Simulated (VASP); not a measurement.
# MnHg (P4/mmm) in VASP: notebook

MnHg is run at these levels: PBE; tasks: single point.

All numbers are computed with VASP 6.6.1; they aren't measurements. Logs are shortened: lines on timing, memory, paths and dates and some standing lists are left out, and cuts for length are marked.

## (1) The cell of the first run

It takes space group P4/mmm (No. 123, tetragonal). Conventional cell: a = 3.266 Å, b = 3.266 Å, c = 3.291 Å, α = 90.00°, β = 90.00°, γ = 90.00°. Within 3.7 Å of Mn (site symmetry 4/mmm) lie 8 Hg at 2.84 Å and 6 Mn at 3.27 to 3.29 Å. Within 3.7 Å of Hg (site symmetry 4/mmm) lie 8 Mn at 2.84 Å and 6 Hg at 3.27 to 3.29 Å.

## (2) Single point, PBE, collinear spin, ferromagnetic start (17.55 Å³/atom)

The input, INCAR:

```
SYSTEM = MnHg
PREC     = Accurate       ! precision mode
ENCUT    = 520            ! plane-wave cutoff, eV
EDIFF    = 1E-6           ! SCF threshold, eV
ISMEAR   = -1             ! smearing method
SIGMA    = 0.05           ! smearing width, eV
LREAL    = .False.        ! projectors in reciprocal space
LASPH    = .True.         ! aspherical terms in the spheres
NELM     = 150            ! most SCF steps
ALGO     = Normal         ! electronic algorithm
ISIF     = 2              ! what is computed and relaxed
LWAVE    = .False.        ! write WAVECAR
LCHARG   = .False.        ! write CHGCAR
ISPIN    = 2              ! spin polarisation
MAGMOM   = 4 0            ! initial moments
LORBIT   = 11             ! projections on sites
LMAXMIX  = 4              ! l up to which the mixer works
GGA      = PE             ! functional
NBANDS   = 24             ! bands
```

The input, KPOINTS:

```
Automatic mesh
0
Gamma
  11 11 11
  0 0 0
```

The input, POSCAR:

```
MnHg
1.0
    3.2659322210      0.0000000000      0.0000000000
    0.0000000000      3.2659322210      0.0000000000
    0.0000000000      0.0000000000      3.2907644307
Mn Hg
1 1
Direct
    0.5000000000      0.5000000000      0.5000000000
    0.0000000000      0.0000000000      0.0000000000
```

Potentials or basis: VASP PAW PBE potentials, release 64 (Mn_pv, Hg).

Started as:

```console
> cat potpaw_PBE.64/Mn_pv/POTCAR potpaw_PBE.64/Hg/POTCAR > POTCAR
> mpirun -np 1 vasp_std > vasp.out
```

OUTCAR:

```text
SYSTEM = MnHg
   PREC = Accurate
   ENCUT = 520
   EDIFF = 1E-6
   ISMEAR = -1
   LREAL = .False.
   LASPH = .True.
   NELM = 150
   ISIF = 2
   ISPIN = 2
   LORBIT = 11
   GGA = PE

 ion  position               nearest neighbor table
   1  0.500  0.500  0.500-   2 2.84   2 2.84   2 2.84   2 2.84   2 2.84   2 2.84   2 2.84   2 2.84

   2  0.000  0.000  0.000-   1 2.84   1 2.84   1 2.84   1 2.84   1 2.84   1 2.84   1 2.84   1 2.84

  LATTYP: Found a simple tetragonal cell.
 ALAT       =     3.2659322210
 C/A-ratio  =     1.0076034063

  Lattice vectors:

 A1 = (   3.2659322210,   0.0000000000,   0.0000000000)
 A2 = (   0.0000000000,   3.2659322210,   0.0000000000)
 A3 = (   0.0000000000,   0.0000000000,   3.2907644307)

Analysis of symmetry for initial positions (statically):
=====================================================================
 Subroutine PRICEL returns:
 Original cell was already a primitive cell.

 Routine SETGRP: Setting up the symmetry group for a
 simple tetragonal supercell.

 Subroutine GETGRP returns: Found 16 space group operations
 (whereof 16 operations were pure point group operations)
 out of a pool of 16 trial point group operations.

The static configuration has the point symmetry D_4h.

Analysis of symmetry for dynamics (positions and initial velocities):
=====================================================================
 Subroutine PRICEL returns:
 Original cell was already a primitive cell.

 Routine SETGRP: Setting up the symmetry group for a
 simple tetragonal supercell.

 Subroutine GETGRP returns: Found 16 space group operations
 (whereof 16 operations were pure point group operations)
 out of a pool of 16 trial point group operations.

The dynamic configuration has the point symmetry D_4h.

Analysis of structural, dynamic, and magnetic symmetry:
=====================================================================
 Subroutine PRICEL returns:
 Original cell was already a primitive cell.

 Routine SETGRP: Setting up the symmetry group for a
 simple tetragonal supercell.

 Subroutine GETGRP returns: Found 16 space group operations
 (whereof 16 operations were pure point group operations)
 out of a pool of 16 trial point group operations.

The overall configuration has the point symmetry D_4h.

 Subroutine INISYM returns: Found 16 space group operations
 (whereof 16 operations are pure point group operations),
 and found     1 'primitive' translations

----------------------------------------------------------------------------------------

                                     Primitive cell

  volume of cell :      35.1003

  direct lattice vectors                    reciprocal lattice vectors
     3.265932221  0.000000000  0.000000000     0.306191290  0.000000000  0.000000000
     0.000000000  3.265932221  0.000000000     0.000000000  0.306191290  0.000000000
     0.000000000  0.000000000  3.290764431     0.000000000  0.000000000  0.303880761

  length of vectors
     3.265932221  3.265932221  3.290764431     0.306191290  0.306191290  0.303880761

  position of ions in fractional coordinates (direct lattice)
     0.500000000  0.500000000  0.500000000
     0.000000000  0.000000000  0.000000000

  ion indices of the primitive-cell ions
   primitive index   ion index
                 1           1
                 2           2

----------------------------------------------------------------------------------------

 KPOINTS: Automatic mesh

Automatic generation of k-mesh.
 Grid dimensions read from file:
 generate k-points for:   11   11   11

 Generating k-lattice:

  Cartesian coordinates                     Fractional coordinates (reciprocal lattice)
     0.027835572  0.000000000  0.000000000     0.090909091  0.000000000  0.000000000
     0.000000000  0.027835572  0.000000000     0.000000000  0.090909091  0.000000000
     0.000000000  0.000000000  0.027625524     0.000000000  0.000000000  0.090909091

  Length of vectors
     0.027835572  0.027835572  0.027625524

  Shift w.r.t. Gamma in fractional coordinates (k-lattice)
     0.000000000  0.000000000  0.000000000

 Subroutine IBZKPT returns following result:
 ===========================================

 Found    126 irreducible k-points:

 Following reciprocal coordinates:
            Coordinates               Weight
  0.000000  0.000000  0.000000      1.000000
  0.090909  0.000000  0.000000      4.000000
  0.181818  0.000000  0.000000      4.000000
  0.272727  0.000000  0.000000      4.000000
  0.363636  0.000000  0.000000      4.000000
  0.454545  0.000000  0.000000      4.000000
[... 16 lines left out ...]
  0.090909  0.000000  0.090909      8.000000
  0.181818  0.000000  0.090909      8.000000
 [... further k-points ...]
   k-points           NKPTS =    126   k-points in BZ     NKDIM =    126   number of bands    NBANDS=     24
   number of dos      NEDOS =    301   number of ions     NIONS =      2
   total plane-waves  NPLWV =  13824
   dimension x,y,z NGX =    24 NGY =   24 NGZ =   24
   dimension x,y,z NGXF=    48 NGYF=   48 NGZF=   48
   ions per type =               1   1
   NGX,Y,Z   is equivalent  to a cutoff of  12.22, 12.22, 12.12 a.u.
   NGXF,Y,Z  is equivalent  to a cutoff of  24.43, 24.43, 24.25 a.u.
 SYSTEM =  MnHg
   PREC   = accura    normal or accurate (medium, high low for compatibility)
   ISTART =      0    job   : 0-new  1-cont  2-samecut
   ICHARG =      2    charge: 1-file 2-atom 10-const
   ISPIN  =      2    spin polarized calculation?
   LNONCOLLINEAR =      F non collinear calculations
   LSORBIT =      F    spin-orbit coupling
   LASPH  =      T    aspherical Exc in radial PAW
   ENCUT  =  520.0 eV  38.22 Ry    6.18 a.u.   6.07  6.07  6.12*2*pi/ulx,y,z
   NELM   =    150;   NELMIN=  2; NELMDL= -5     # of ELM steps
   EDIFF  = 0.1E-05   stopping-criterion for ELM
   LREAL  =      F    real-space projection
   EDIFFG = 0.1E-04   stopping-criterion for IOM
   NSW    =      0    number of steps for IOM
   IBRION =     -1    ionic relax: 0-MD 1-quasi-New 2-CG
   NFREE  =      0    steps in history (QN), initial steepest desc. (CG)
   ISIF   =      2    stress and relaxation
   ISYM   =      2    0-nonsym 1-usesym 2-fastsym
   POTIM  = 0.5000    time-step for ionic-motion
   TEBEG  =    0.0;   TEEND  =   0.0 temperature during run
   PSTRESS=    0.0 pullay stress
   NELECT =      25.0000    total number of electrons
   NUPDOWN=      -1.0000    fix difference up-down
   EMIN   =  10.00;   EMAX   =-10.00  energy-range for DOS
   EFERMI =   0.00;   METHOD = LEGACY
   ISMEAR =    -1;   SIGMA  =   0.05  broadening in eV -4-tet -1-fermi 0-gaus
   EFERMI_NEDOS =   21; number of points for ismear=-14 and -15
   IALGO  =     38    algorithm
   IMIX   =      4    mixing-type and parameters
     AMIX     =   0.40;   BMIX     =  1.00
     AMIX_MAG =   1.60;   BMIX_MAG =  1.00
  volume/ion in A,a.u.               =      17.55       118.43
  Fermi-wavevector in a.u.,A,eV,Ry     =   1.462013  2.762803 29.082194  2.137481
  Thomas-Fermi vector in A             =   2.578276
   LORBIT       =     11    0 simple, 1 ext, 2 COOP (PROOUT), +10 PAW based schemes
   GGA     = PE    functional components
   LHFCALC =     F    Hartree Fock is set to
   AEXX    =    0.0000 exact exchange contribution
   IVDW    =     0    specifies the selected vdW correction
   LEPSILON=     F    determine dielectric tensor
   LRPA    =     F    only Hartree local field effects (RPA)
 spin polarized calculation
  energy-cutoff  :      520.00
  volume of cell :       35.10
 maximum number of plane-waves:       959
   NGX = 13   NGY = 13   NGZ = 13

 number of electron      25.0000000 magnetization       3.8112054

 Free energy of the ion-electron system (eV)
  ---------------------------------------------------
  ext. energy  EPLUGINS =         0.00000000
  ---------------------------------------------------
  free energy    TOTEN  =        -8.47450974 eV

  energy without entropy =       -8.45704293  energy(sigma->0) =       -8.46577634

 E-fermi :   5.8774     XC(G=0): -11.8866

 val. band max:        5.8743258425   @ k =   0.1818   0.1818   0.0000
 cond. band min:       5.8790866763   @ k =   0.0909   0.0909   0.1818
 fundamental gap:      0.0047608339
 Fermi energy:         5.8774460130

 spin component 1

 k-point     1 :       0.0000    0.0000    0.0000
  band No.  band energies     occupation
      1     -44.2082      1.00000
      2     -44.2014      1.00000
      3     -44.2014      1.00000
      4      -4.0332      1.00000
      5      -2.5795      1.00000
      6      -2.5679      1.00000
[... 16 lines left out ...]
     23      23.1751      0.00000
     24      27.2892      0.00000
[... 598 lines left out ...]
      2     -44.2072      1.00000
      3     -44.2010      1.00000
      4      -3.4030      1.00000
      5      -2.4333      1.00000
      6      -2.2737      1.00000
[... 16 lines left out ...]
     23      22.9534      0.00000
     24      24.7064      0.00000

 [... further k-points ...]

 spin component 2

 k-point     1 :       0.0000    0.0000    0.0000
  band No.  band energies     occupation
      1     -40.2505      1.00000
      2     -40.2467      1.00000
      3     -40.2467      1.00000
      4      -3.8260      1.00000
      5      -2.5633      1.00000
      6      -2.5486      1.00000
[... 16 lines left out ...]
     23      23.1982      0.00000
     24      28.2252      0.00000
[... 598 lines left out ...]
      2     -40.2518      1.00000
      3     -40.2461      1.00000
      4      -3.2130      1.00000
      5      -2.4328      1.00000
      6      -2.2490      1.00000
[... 16 lines left out ...]
     23      23.2495      0.00000
     24      25.1245      0.00000

 [... further k-points ...]

------------------------ aborting loop because EDIFF is reached ----------------------------------------

  FORCE on cell =-STRESS in cart. coord.  units (eV):
  Direction    XX          YY          ZZ          XY          YZ          ZX
  --------------------------------------------------------------------------------------
  -------------------------------------------------------------------------------------
  Total        0.8704112      0.8704112      0.8565748      0.0000000      0.0000000      0.0000000
  in kB       39.7304891     39.7304891     39.0989170      0.0000000      0.0000000      0.0000000
  external PRESSURE =      39.5199651 kB  Pullay stress =       0.0000000 kB

 VOLUME and BASIS-vectors are now :
 -----------------------------------------------------------------------------
  energy-cutoff  :      520.00
  volume of cell :       35.10
      direct lattice vectors                 reciprocal lattice vectors
     3.265932221  0.000000000  0.000000000     0.306191290  0.000000000  0.000000000
     0.000000000  3.265932221  0.000000000     0.000000000  0.306191290  0.000000000
     0.000000000  0.000000000  3.290764431     0.000000000  0.000000000  0.303880761

 POSITION                                       TOTAL-FORCE (eV/Angst)
 -----------------------------------------------------------------------------------
      1.63297      1.63297      1.64538         0.000000      0.000000      0.000000
      0.00000      0.00000      0.00000         0.000000      0.000000      0.000000
 -----------------------------------------------------------------------------------
    total drift:                                0.000000      0.000000     -0.000000

  FREE ENERGIE OF THE ION-ELECTRON SYSTEM (eV)
  ---------------------------------------------------
  free  energy   TOTEN  =        -8.4745097432 eV

  energy  without entropy=       -8.4570429302  energy(sigma->0) =       -8.46577634

 total charge

# of ion       s       p       d       tot
------------------------------------------
    1        0.255   6.185   4.999  11.439
    2        0.817   0.547   9.258  10.621
--------------------------------------------------
tot          1.072   6.732  14.257  22.061

 magnetization (x)

# of ion       s       p       d       tot
------------------------------------------
    1        0.027   0.015   3.700   3.741
    2       -0.048  -0.062   0.050  -0.060
--------------------------------------------------
tot         -0.021  -0.047   3.750   3.682
```

Run time: 76 s. Hardware: 1 thread of AMD EPYC 9R45 (Zen 5), shared host; peak memory 0.24 GiB.

Results:

- Free energy: -8.4745 eV
- Pressure: 4.0 GPa
- Net moment: 3.81 μB per cell
- Site moments: Mn +3.74; Hg -0.06 μB
- Valence electrons inside the program's atomic spheres: Mn 11.44; Hg 10.62

Levels at points of the mesh, in eV from the Fermi level:
Spin up:
```csv
k point,band 12,band 13,band 14,band 15,band 16,band 17
"(0.00, 0.00, 0.00)",-1.97,-1.97,-1.97,4.87,5.09,5.09
```
Spin down:
```
           k point  band 9  band 10  band 11  band 12  band 13  band 14
(0.00, 0.00, 0.00)   -7.14     0.27     0.29     1.49     1.49     1.51
```

Caveat: the cell stands under pressure; spin-orbit coupling is left out, which moves the levels of the heavy elements.

## (3) Single point, PBE, collinear spin, ferromagnetic start (18.27 Å³/atom)

This run uses another cell than the first one, of 18.27 Å³/atom.

The input, INCAR:

```
SYSTEM = MnHg
ALGO     = Normal         ! electronic algorithm
EDIFF    = 1E-6           ! SCF threshold, eV
ENCUT    = 520            ! plane-wave cutoff, eV
GGA      = PE             ! functional
ISIF     = 2              ! what is computed and relaxed
ISMEAR   = -1             ! smearing method
ISPIN    = 2              ! spin polarisation
LASPH    = .True.         ! aspherical terms in the spheres
LCHARG   = .False.        ! write CHGCAR
LMAXMIX  = 4              ! l up to which the mixer works
LORBIT   = 11             ! projections on sites
LREAL    = .False.        ! projectors in reciprocal space
LWAVE    = .False.        ! write WAVECAR
MAGMOM   = 4 0            ! initial moments
NBANDS   = 24             ! bands
NELM     = 150            ! most SCF steps
PREC     = Accurate       ! precision mode
SIGMA    = 0.05           ! smearing width, eV
```

The input, KPOINTS:

```
k-points
0
Gamma
  11 11 11
  0 0 0
```

The input, POSCAR:

```
MnHg
1.0
    3.3097754690      0.0000000000      0.0000000000
    0.0000000000      3.3097754690      0.0000000000
    0.0000000000      0.0000000000      3.3349410368
Mn Hg
1 1
Direct
    0.5000000000      0.5000000000      0.5000000000
    0.0000000000      0.0000000000      0.0000000000
```

Potentials or basis: VASP PAW PBE potentials, release 64 (Mn_pv, Hg).

Started as:

```console
> cat potpaw_PBE.64/Mn_pv/POTCAR potpaw_PBE.64/Hg/POTCAR > POTCAR
> mpirun -np 1 vasp_std > vasp.out
```

Run time: 1.8 min. Hardware: 1 thread of AMD EPYC 9R45 (Zen 5), shared host; peak memory 0.27 GiB.

It converged, with:

```yaml
Free_energy: -8.4975 eV
Pressure: 1.0 GPa
Net_moment: 3.96 μB per cell
Site_moments: Mn +3.86; Hg -0.05 μB
Valence_electrons_inside_the_program's_atomic_spheres: Mn 11.40; Hg 10.59
```

Stress tensor (GPa, compression positive):
```
1.05 0.00 0.00
0.00 1.05 0.00
0.00 0.00 0.90
```

Levels at points of the mesh, in eV from the Fermi level:
Spin up:
| k point | band 11 | band 12 | band 13 | band 14 | band 15 | band 16 | band 17 | band 18 |
| --- | --- | --- | --- | --- | --- | --- | --- | --- |
| (0.00, 0.00, 0.00) | -2.99 | -2.12 | -2.12 | -2.12 | 4.71 | 4.92 | 4.92 | 8.50 |
Spin down:
| k point | band 9 | band 10 | band 11 | band 12 | band 13 | band 14 |
| --- | --- | --- | --- | --- | --- | --- |
| (0.00, 0.00, 0.00) | -7.06 | 0.32 | 0.34 | 1.44 | 1.44 | 1.46 |

Caveat: spin-orbit coupling is left out, which moves the levels of the heavy elements.

(Continued in part 2 of 2.)
